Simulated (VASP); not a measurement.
# SiO2 (R32) in VASP: single point with PBEsol

Aim: the single point of SiO2 with PBEsol.

All numbers are computed with VASP 6.6.1; they aren't measurements. Logs are shortened: lines on timing, memory, paths and dates and some standing lists are left out, and cuts for length are marked.

## 1. The cell of the first run

The structure is trigonal, space group R32 (No. 155). Conventional cell: a = 7.951 Å, b = 7.951 Å, c = 7.850 Å, α = 90.00°, β = 90.00°, γ = 120.00°. Within 2.1 Å of Si (site symmetry 2) lie 4 O at 1.61 to 1.62 Å. O (site symmetry 2) has 2 Si at 1.62 Å within 2.2 Å. O (site symmetry 2) has 2 Si at 1.61 Å within 2.1 Å.

## 2. Single point, PBEsol

Input file POSCAR:

```
SiO2
1.0
    3.9755720000      2.2952975644      2.6165426667
   -3.9755720000      2.2952975644      2.6165426667
    0.0000000000     -4.5905951288      2.6165426667
Si O
3 6
Direct
    0.7156710000      0.2843290000      0.5000000000
    0.5000000000      0.7156710000      0.2843290000
    0.2843290000      0.5000000000      0.7156710000
    0.3094880000      0.6905120000      0.5000000000
    0.5000000000      0.3094880000      0.6905120000
    0.6905120000      0.5000000000      0.3094880000
    0.0000000000      0.3335186667      0.6664813333
    0.3335186667      0.6664813333      0.0000000000
    0.6664813333      0.0000000000      0.3335186667
```

Input file INCAR.step1:

```
ALGO = Normal
EDIFF = 1E-6
ENCUT = 520
GGA = PS
GGA_COMPAT = False
ISIF = 2
ISMEAR = 0
LASPH = True
LCHARG = True
LORBIT = 11
LREAL = False
LWAVE = False
NBANDS = 34
NEDOS = 2001
NELM = 120
PREC = Accurate
SIGMA = 0.01
```

Input file KPOINTS.step1:

```
Automatic mesh
0
Gamma
  2 2 2
  0.5 0.5 0.5
```

Input file INCAR.step2:

```
ALGO = Normal
EDIFF = 1E-6
ENCUT = 520
GGA = PS
GGA_COMPAT = False
ICHARG = 11
ISIF = 2
ISMEAR = 0
LASPH = True
LCHARG = False
LORBIT = 11
LREAL = False
LWAVE = False
NBANDS = 34
NEDOS = 1001
NELM = 120
PREC = Accurate
SIGMA = 0.01
```

Input file KPOINTS.step2:

```
k-points
0
Gamma
  3 3 3
```

Potentials or basis: VASP PAW PBE potentials, release 64 (Si, O).

Started as:

```console
$ cat potpaw_PBE.64/Si/POTCAR potpaw_PBE.64/O/POTCAR > POTCAR
$ cp INCAR.step1 INCAR
$ cp KPOINTS.step1 KPOINTS
$ mpirun -np 1 vasp_std > vasp.out
$ cp INCAR.step2 INCAR
$ cp KPOINTS.step2 KPOINTS
$ mpirun -np 1 vasp_std > vasp.out
```

OUTCAR:

```text
EDIFF = 1E-6
   ENCUT = 520
   GGA = PS
   ICHARG = 11
   ISIF = 2
   ISMEAR = 0
   LASPH = True
   LORBIT = 11
   LREAL = False
   NELM = 120
   PREC = Accurate

 ion  position               nearest neighbor table
   1  0.716  0.284  0.500-   7 1.61   9 1.61   5 1.62   6 1.62   2 2.97   3 2.97   3 3.08   2 3.08

   2  0.500  0.716  0.284-   9 1.61   8 1.61   6 1.62   4 1.62   1 2.97   3 2.97   1 3.08   3 3.08

   3  0.284  0.500  0.716-   7 1.61   8 1.61   5 1.62   4 1.62   1 2.97   2 2.97   1 3.08   2 3.08

   4  0.309  0.691  0.500-   2 1.62   3 1.62
   5  0.500  0.309  0.691-   3 1.62   1 1.62
   6  0.691  0.500  0.309-   2 1.62   1 1.62
   7  0.000  0.334  0.666-   1 1.61   3 1.61
   8  0.334  0.666  0.000-   2 1.61   3 1.61
   9  0.666  0.000  0.334-   1 1.61   2 1.61

  LATTYP: Found a trigonal (rhomboedric) cell.
 ALAT       =     5.2839245985
 COS(alpha) =    -0.1321814079

  Lattice vectors:

 A1 = (   3.9755720000,   2.2952975644,   2.6165426667)
 A2 = (  -3.9755720000,   2.2952975644,   2.6165426667)
 A3 = (   0.0000000000,  -4.5905951288,   2.6165426667)

Analysis of symmetry for initial positions (statically):
=====================================================================
 Subroutine PRICEL returns:
 Original cell was already a primitive cell.

 Routine SETGRP: Setting up the symmetry group for a
 trigonal (rhombohedral) supercell.

 Subroutine GETGRP returns: Found  6 space group operations
 (whereof  6 operations were pure point group operations)
 out of a pool of 12 trial point group operations.

The static configuration has the point symmetry D_3 .

Analysis of symmetry for dynamics (positions and initial velocities):
=====================================================================
 Subroutine PRICEL returns:
 Original cell was already a primitive cell.

 Routine SETGRP: Setting up the symmetry group for a
 trigonal (rhombohedral) supercell.

 Subroutine GETGRP returns: Found  6 space group operations
 (whereof  6 operations were pure point group operations)
 out of a pool of 12 trial point group operations.

The dynamic configuration has the point symmetry D_3 .

 Subroutine INISYM returns: Found  6 space group operations
 (whereof  6 operations are pure point group operations),
 and found     1 'primitive' translations

----------------------------------------------------------------------------------------

                                     Primitive cell

  volume of cell :     143.2576

  direct lattice vectors                    reciprocal lattice vectors
     3.975572000  2.295297564  2.616542667     0.125768066  0.072612227  0.127394572
    -3.975572000  2.295297564  2.616542667    -0.125768066  0.072612227  0.127394572
     0.000000000 -4.590595129  2.616542667     0.000000000 -0.145224453  0.127394572

  length of vectors
     5.283924599  5.283924599  5.283924599     0.193182605  0.193182605  0.193182605

  position of ions in fractional coordinates (direct lattice)
     0.715671000  0.284329000  0.500000000
     0.500000000  0.715671000  0.284329000
     0.284329000  0.500000000  0.715671000
     0.309488000  0.690512000  0.500000000
     0.500000000  0.309488000  0.690512000
     0.690512000  0.500000000  0.309488000
     1.000000000  0.333518667  0.666481333
     0.333518667  0.666481333  1.000000000
     0.666481333  1.000000000  0.333518667

  ion indices of the primitive-cell ions
   primitive index   ion index
                 1           1
                 2           2
                 3           3
                 4           4
                 5           5
                 6           6
                 7           7
                 8           8
                 9           9

----------------------------------------------------------------------------------------

 KPOINTS: k-points

Automatic generation of k-mesh.
 Grid dimensions read from file:
 generate k-points for:    3    3    3

 Generating k-lattice:

  Cartesian coordinates                     Fractional coordinates (reciprocal lattice)
     0.041922689  0.024204076  0.042464857     0.333333333  0.000000000 -0.000000000
    -0.041922689  0.024204076  0.042464857     0.000000000  0.333333333 -0.000000000
     0.000000000 -0.048408151  0.042464857    -0.000000000 -0.000000000  0.333333333

  Length of vectors
     0.064394202  0.064394202  0.064394202

  Shift w.r.t. Gamma in fractional coordinates (k-lattice)
     0.000000000  0.000000000  0.000000000

 Subroutine IBZKPT returns following result:
 ===========================================

 Found      6 irreducible k-points:

 Following reciprocal coordinates:
            Coordinates               Weight
  0.000000  0.000000  0.000000      1.000000
  0.333333 -0.000000 -0.000000      6.000000
  0.333333  0.333333 -0.000000      6.000000
 -0.333333  0.333333  0.000000      6.000000
  0.333333  0.333333  0.333333      2.000000
 -0.333333  0.333333  0.333333      6.000000
   k-points           NKPTS =      6   k-points in BZ     NKDIM =      6   number of bands    NBANDS=     34
   number of dos      NEDOS =   1001   number of ions     NIONS =      9
   total plane-waves  NPLWV =  64000
   dimension x,y,z NGX =    40 NGY =   40 NGZ =   40
   dimension x,y,z NGXF=    80 NGYF=   80 NGZF=   80
   ions per type =               3   6
   NGX,Y,Z   is equivalent  to a cutoff of  12.59, 12.59, 12.59 a.u.
   NGXF,Y,Z  is equivalent  to a cutoff of  25.17, 25.17, 25.17 a.u.
 SYSTEM =  unknown system
   PREC   = accura    normal or accurate (medium, high low for compatibility)
   ISTART =      0    job   : 0-new  1-cont  2-samecut
   ICHARG =     11    charge: 1-file 2-atom 10-const
   ISPIN  =      1    spin polarized calculation?
   LNONCOLLINEAR =      F non collinear calculations
   LSORBIT =      F    spin-orbit coupling
   LASPH  =      T    aspherical Exc in radial PAW
   ENCUT  =  520.0 eV  38.22 Ry    6.18 a.u.   9.82  9.82  9.82*2*pi/ulx,y,z
   NELM   =    120;   NELMIN=  2; NELMDL=  0     # of ELM steps
   EDIFF  = 0.1E-05   stopping-criterion for ELM
   LREAL  =      F    real-space projection
   EDIFFG = 0.1E-04   stopping-criterion for IOM
   NSW    =      0    number of steps for IOM
   IBRION =     -1    ionic relax: 0-MD 1-quasi-New 2-CG
   NFREE  =      0    steps in history (QN), initial steepest desc. (CG)
   ISIF   =      2    stress and relaxation
   ISYM   =      2    0-nonsym 1-usesym 2-fastsym
   POTIM  = 0.5000    time-step for ionic-motion
   TEBEG  =    0.0;   TEEND  =   0.0 temperature during run
   PSTRESS=    0.0 pullay stress
   NELECT =      48.0000    total number of electrons
   NUPDOWN=      -1.0000    fix difference up-down
   EMIN   =  10.00;   EMAX   =-10.00  energy-range for DOS
   EFERMI =   0.00;   METHOD = LEGACY
   ISMEAR =     0;   SIGMA  =   0.01  broadening in eV -4-tet -1-fermi 0-gaus
   EFERMI_NEDOS =   21; number of points for ismear=-14 and -15
   IALGO  =     38    algorithm
   IMIX   =      4    mixing-type and parameters
     AMIX     =   0.40;   BMIX     =  1.00
     AMIX_MAG =   1.60;   BMIX_MAG =  1.00
  volume/ion in A,a.u.               =      15.92       107.42
  Fermi-wavevector in a.u.,A,eV,Ry     =   1.137058  2.148728 17.590990  1.292901
  Thomas-Fermi vector in A             =   2.273763
   LORBIT       =     11    0 simple, 1 ext, 2 COOP (PROOUT), +10 PAW based schemes
   GGA     = PS    functional components
   LHFCALC =     F    Hartree Fock is set to
   AEXX    =    0.0000 exact exchange contribution
   IVDW    =     0    specifies the selected vdW correction
   LEPSILON=     F    determine dielectric tensor
   LRPA    =     F    only Hartree local field effects (RPA)
 non-spin polarized calculation
 Gauss-broadening in eV      SIGMA  =   0.01
  energy-cutoff  :      520.00
  volume of cell :      143.26
 maximum number of plane-waves:      3875

 number of electron      48.0000007 magnetization

 Free energy of the ion-electron system (eV)
  ---------------------------------------------------
  ext. energy  EPLUGINS =         0.00000000
  ---------------------------------------------------
  free energy    TOTEN  =       -73.77334100 eV

  energy without entropy =      -73.77334100  energy(sigma->0) =      -73.77334100

 E-fermi :  -0.8270     XC(G=0):  -7.9014

 val. band max:       -0.8966909581   @ k =   0.0000   0.0000   0.0000
 cond. band min:       4.8522881997   @ k =   0.0000   0.0000   0.0000
 fundamental gap:      5.7489791578
 Fermi energy:        -0.8269504345

 k-point     1 :       0.0000    0.0000    0.0000
  band No.  band energies     occupation
      1     -20.1853      2.00000
      2     -18.6004      2.00000
      3     -18.6004      2.00000
      4     -18.1685      2.00000
      5     -18.0037      2.00000
      6     -18.0037      2.00000
[... 26 lines left out ...]
     33      10.2132      0.00000
     34      10.2663      0.00000

 k-point     2 :       0.3333   -0.0000   -0.0000
  band No.  band energies     occupation
      1     -20.0183      2.00000
      2     -19.0947      2.00000
      3     -18.3579      2.00000
      4     -18.1225      2.00000
      5     -18.0583      2.00000
      6     -17.9519      2.00000
[... 26 lines left out ...]
     33      10.3537      0.00000
     34      10.4520      0.00000

 k-point     3 :       0.3333    0.3333   -0.0000
  band No.  band energies     occupation
      1     -19.8139      2.00000
      2     -19.3101      2.00000
      3     -18.4684      2.00000
      4     -18.1219      2.00000
      5     -18.0079      2.00000
      6     -17.9366      2.00000
[... 26 lines left out ...]
     33      10.5739      0.00000
     34      10.7821      0.00000

 k-point     4 :      -0.3333    0.3333    0.0000
  band No.  band energies     occupation
      1     -19.9054      2.00000
      2     -19.0529      2.00000
      3     -18.6456      2.00000
      4     -18.1314      2.00000
      5     -17.9691      2.00000
      6     -17.9677      2.00000
[... 26 lines left out ...]
     33      10.5763      0.00000
     34      10.8650      0.00000

 k-point     5 :       0.3333    0.3333    0.3333
  band No.  band energies     occupation
      1     -19.5402      2.00000
      2     -19.4572      2.00000
      3     -18.6951      2.00000
      4     -18.1287      2.00000
      5     -17.9891      2.00000
      6     -17.9166      2.00000
[... 26 lines left out ...]
     33      10.7783      0.00000
     34      10.8205      0.00000

 k-point     6 :      -0.3333    0.3333    0.3333
  band No.  band energies     occupation
      1     -19.7210      2.00000
      2     -19.1410      2.00000
      3     -18.8295      2.00000
      4     -18.1127      2.00000
      5     -17.9807      2.00000
      6     -17.9457      2.00000
[... 26 lines left out ...]
     33      10.8476      0.00000
     34      11.2030      0.00000

------------------------ aborting loop because EDIFF is reached ----------------------------------------

  FORCE on cell =-STRESS in cart. coord.  units (eV):
  Direction    XX          YY          ZZ          XY          YZ          ZX
  --------------------------------------------------------------------------------------
  -------------------------------------------------------------------------------------
  Total        2.4012907      2.4012907      2.5022644      0.0000000     -0.0000000      0.0000000
  in kB       26.8557713     26.8557713     27.9850499      0.0000000     -0.0000000      0.0000000
  external PRESSURE =      27.2321975 kB  Pullay stress =       0.0000000 kB

 VOLUME and BASIS-vectors are now :
 -----------------------------------------------------------------------------
  energy-cutoff  :      520.00
  volume of cell :      143.26
      direct lattice vectors                 reciprocal lattice vectors
     3.975572000  2.295297564  2.616542667     0.125768066  0.072612227  0.127394572
    -3.975572000  2.295297564  2.616542667    -0.125768066  0.072612227  0.127394572
     0.000000000 -4.590595129  2.616542667     0.000000000 -0.145224453  0.127394572

 POSITION                                       TOTAL-FORCE (eV/Angst)
 -----------------------------------------------------------------------------------
      1.71483      0.00000      3.92481        -0.137165      0.000000     -0.000000
     -0.85742      1.48509      3.92481         0.068583     -0.118789      0.000000
     -0.85742     -1.48509      3.92481         0.068583      0.118789      0.000000
     -1.51479      0.00000      3.92481        -0.294435      0.000000     -0.000000
      0.75739     -1.31185      3.92481         0.147217     -0.254988      0.000000
      0.75739      1.31185      3.92481         0.147217      0.254988      0.000000
     -1.32593     -2.29402      2.61654         0.096543     -0.167217      0.000000
     -1.32372      2.29530      2.61654        -0.193086      0.000000     -0.000000
      2.64964     -0.00128      2.61654         0.096543      0.167217      0.000000
 -----------------------------------------------------------------------------------
    total drift:                                0.000001     -0.000000     -0.000000

  FREE ENERGIE OF THE ION-ELECTRON SYSTEM (eV)
  ---------------------------------------------------
  free  energy   TOTEN  =       -73.7733409968 eV

  energy  without entropy=      -73.7733409968  energy(sigma->0) =      -73.77334100

 total charge

# of ion       s       p       d       tot
------------------------------------------
    1        0.652   1.015   0.000   1.667
    2        0.652   1.015   0.000   1.667
    3        0.652   1.015   0.000   1.667
    4        1.549   3.668   0.000   5.218
    5        1.549   3.668   0.000   5.218
    6        1.549   3.668   0.000   5.218
    7        1.545   3.696   0.000   5.241
    8        1.545   3.696   0.000   5.241
    9        1.545   3.696   0.000   5.241
--------------------------------------------------
tot         11.239  25.137   0.000  36.375
```

Run time: 14 s. Hardware: 1 thread of Intel Xeon 6975P-C (Granite Rapids), shared host; peak memory 0.22 GiB.

Results:

```
Valence electrons inside the program's atomic spheres : Si 1.67; O 5.22, 5.24 (each value once)
```

Caveat: the k points lie up to 0.61 Å⁻¹ apart; the PAW data sets were made with another functional, which shifts forces and pressure a little.
